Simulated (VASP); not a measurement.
# Ir (Im-3m) in VASP: further runs, part 2 of 2

VASP 6.6.1.

## Step 4: Single point, r2SCAN

This run uses another cell than the first one, of 15.06 Å³/atom.

Input file POSCAR:

```
Ir
1.0
   -1.5555326949      1.5555326949      1.5555326949
    1.5555326949     -1.5555326949      1.5555326949
    1.5555326949      1.5555326949     -1.5555326949
Ir
1
Direct
    0.0000000000      0.0000000000      0.0000000000
```

Input file INCAR.step1:

```
SYSTEM = Ir
ALGO     = Normal         ! electronic algorithm
EDIFF    = 1E-5           ! SCF threshold, eV
ENCUT    = 550            ! plane-wave cutoff, eV
GGA      = PE             ! functional
GGA_COMPAT= .False.      
ISMEAR   = 0              ! smearing method
LASPH    = .True.         ! aspherical terms in the spheres
LCHARG   = .False.        ! write CHGCAR
LREAL    = .False.        ! projectors in reciprocal space
LWAVE    = .True.         ! write WAVECAR
NBANDS   = 10             ! bands
NELM     = 120            ! most SCF steps
PREC     = Accurate       ! precision mode
SIGMA    = 0.05           ! smearing width, eV
```

Input file INCAR.step2:

```
SYSTEM = Ir
ALGO     = Normal         ! electronic algorithm
EDIFF    = 1E-6           ! SCF threshold, eV
ENCUT    = 550            ! plane-wave cutoff, eV
GGA_COMPAT= .False.      
ISIF     = 2              ! what is computed and relaxed
ISMEAR   = 0              ! smearing method
ISTART   = 1            
LASPH    = .True.         ! aspherical terms in the spheres
LCHARG   = .False.        ! write CHGCAR
LMIXTAU  = .True.       
LREAL    = .False.        ! projectors in reciprocal space
LWAVE    = .False.        ! write WAVECAR
METAGGA  = R2SCAN         ! meta-GGA
NBANDS   = 10             ! bands
NELM     = 120            ! most SCF steps
PREC     = Accurate       ! precision mode
SIGMA    = 0.05           ! smearing width, eV
```

Input file KPOINTS:

```
k-points
0
Gamma
  18 18 18
  0 0 0
```

Potentials or basis: VASP PAW PBE potentials, release 64 (Ir).

Command:

```
cat potpaw_PBE.64/Ir/POTCAR > POTCAR
cp INCAR.step1 INCAR
mpirun -np 1 vasp_std > vasp.out
cp INCAR.step2 INCAR
mpirun -np 1 vasp_std > vasp.out
```

OUTCAR:

```text
SYSTEM = Ir
   EDIFF = 1E-6
   ENCUT = 550
   ISIF = 2
   ISMEAR = 0
   ISTART = 1
   LASPH = .True.
   LREAL = .False.
   METAGGA = R2SCAN
   NELM = 120
   PREC = Accurate

 ion  position               nearest neighbor table
   1  0.000  0.000  0.000-

  LATTYP: Found a body centered cubic cell.
 ALAT       =     3.1110653898

  Lattice vectors:

 A1 = (  -1.5555326949,   1.5555326949,   1.5555326949)
 A2 = (   1.5555326949,  -1.5555326949,   1.5555326949)
 A3 = (   1.5555326949,   1.5555326949,  -1.5555326949)

Analysis of symmetry for initial positions (statically):
=====================================================================
 Subroutine PRICEL returns:
 Original cell was already a primitive cell.

 Routine SETGRP: Setting up the symmetry group for a
 body centered cubic supercell.

 Subroutine GETGRP returns: Found 48 space group operations
 (whereof 48 operations were pure point group operations)
 out of a pool of 48 trial point group operations.

The static configuration has the point symmetry O_h .

Analysis of symmetry for dynamics (positions and initial velocities):
[... 166 lines left out ...]
  band No.  band energies     occupation
      1      -1.7002      2.00000
      2       5.3956      2.00000
      3       5.3956      2.00000
      4       5.3956      2.00000
      5       8.3590      2.00000
      6       8.3590      2.00000
      7      26.8085      0.00000
      8      26.8085      0.00000
      9      26.8085      0.00000
     10      37.5936      0.00000
[... 287 lines left out ...]
 k-point    24 :       0.3889    0.1111   -0.0000
  band No.  band energies     occupation
      1       1.9033      2.00000
      2       3.7452      2.00000
      3       6.9451      2.00000
      4       8.1625      2.00000
      5       9.2358      0.00000
      6      12.0414      0.00000
      7      17.4432      0.00000
      8      23.0617      0.00000
      9      25.7509      0.00000
     10      34.1728      0.00000

 [... further k-points ...]

------------------------ aborting loop because EDIFF is reached ----------------------------------------

  FORCE on cell =-STRESS in cart. coord.  units (eV):
  Direction    XX          YY          ZZ          XY          YZ          ZX
  --------------------------------------------------------------------------------------
  -------------------------------------------------------------------------------------
  Total       -0.4767702     -0.4767702     -0.4767702      0.0000000      0.0000000      0.0000000
  in kB      -50.7367023    -50.7367023    -50.7367023      0.0000000      0.0000000      0.0000000
  external PRESSURE =     -50.7367023 kB  Pullay stress =       0.0000000 kB

 VOLUME and BASIS-vectors are now :
 -----------------------------------------------------------------------------
  energy-cutoff  :      550.00
  volume of cell :       15.06
      direct lattice vectors                 reciprocal lattice vectors
    -1.555532695  1.555532695  1.555532695     0.000000000  0.321433295  0.321433295
     1.555532695 -1.555532695  1.555532695     0.321433295  0.000000000  0.321433295
     1.555532695  1.555532695 -1.555532695     0.321433295  0.321433295  0.000000000

 POSITION                                       TOTAL-FORCE (eV/Angst)
 -----------------------------------------------------------------------------------
      0.00000      0.00000      0.00000         0.000000     -0.000000      0.000000
 -----------------------------------------------------------------------------------
    total drift:                                0.000000      0.000000     -0.000000

  FREE ENERGIE OF THE ION-ELECTRON SYSTEM (eV)
  ---------------------------------------------------
  free  energy   TOTEN  =       -51.6730406204 eV

  energy  without entropy=      -51.6678607582  energy(sigma->0) =      -51.67045069
```

OSZICAR.step1:

```text
N       E                     dE             d eps       ncg     rms          rms(c)
DAV:   1     0.502020424554E+02    0.50202E+02   -0.45181E+03  3908   0.857E+02
DAV:   2    -0.766640266752E+01   -0.57868E+02   -0.55151E+02  4000   0.198E+02
DAV:   3    -0.866594062466E+01   -0.99954E+00   -0.99170E+00  4482   0.315E+01
DAV:   4    -0.867526950572E+01   -0.93289E-02   -0.93256E-02  4488   0.288E+00
DAV:   5    -0.867545355850E+01   -0.18405E-03   -0.18405E-03  4438   0.386E-01    0.137E+01
DAV:   6    -0.827970046548E+01    0.39575E+00   -0.74691E-01  4352   0.103E+01    0.607E+00
DAV:   7    -0.821261651344E+01    0.67084E-01   -0.22912E-01  4474   0.519E+00    0.174E+00
DAV:   8    -0.820899077844E+01    0.36257E-02   -0.10007E-02  4286   0.143E+00    0.898E-01
DAV:   9    -0.820779816199E+01    0.11926E-02   -0.77644E-04  4308   0.410E-01    0.166E-02
DAV:  10    -0.820780429917E+01   -0.61372E-05   -0.43436E-06  2674   0.186E-02
   1 F= -.82078043E+01 E0= -.82050004E+01  d E =-.560780E-02
```

Run time: 62 s. Hardware: 1 thread of Intel Xeon 8481C, shared host; peak memory 0.17 GiB.

What came out:

* Free energy: -51.6730 eV
* Pressure: -5.1 GPa
* Band gap on the k mesh: zero (an odd number of electrons rules out a gap without spin polarisation)

Caveat: the cell stands under tension; the PAW data sets were made with another functional, which shifts forces and pressure a little; spin-orbit coupling is left out, which moves the levels of the heavy elements.

## Step 5: Overview

```csv
level,cell,k mesh,cutoff (eV),gap on the mesh (eV),pressure (GPa)
r2SCAN,"a = 2.651 Å, angles 109.5°, 1 atom",18 × 18 × 18,550,none,12.0
PBE,"a = 2.694 Å, angles 109.5°, 1 atom",10 × 10 × 10,500,none,0.1
r2SCAN,"a = 2.694 Å, angles 109.5°, 1 atom",18 × 18 × 18,550,none,-5.1
```

Alike in all rows: task single point; potentials or basis VASP PAW PBE potentials, release 64 (Ir); no spin polarisation; smearing gaussian 0.05 eV.

Caveats: spin-orbit coupling is left out, which moves the levels of the heavy elements; the PAW data sets were made with another functional, which shifts forces and pressure a little (at least some runs); the cell stands under pressure (at least some runs); the cell stands under tension (at least some runs).

Total energies depend on the potentials used, so only differences within one code and one set of settings carry meaning.
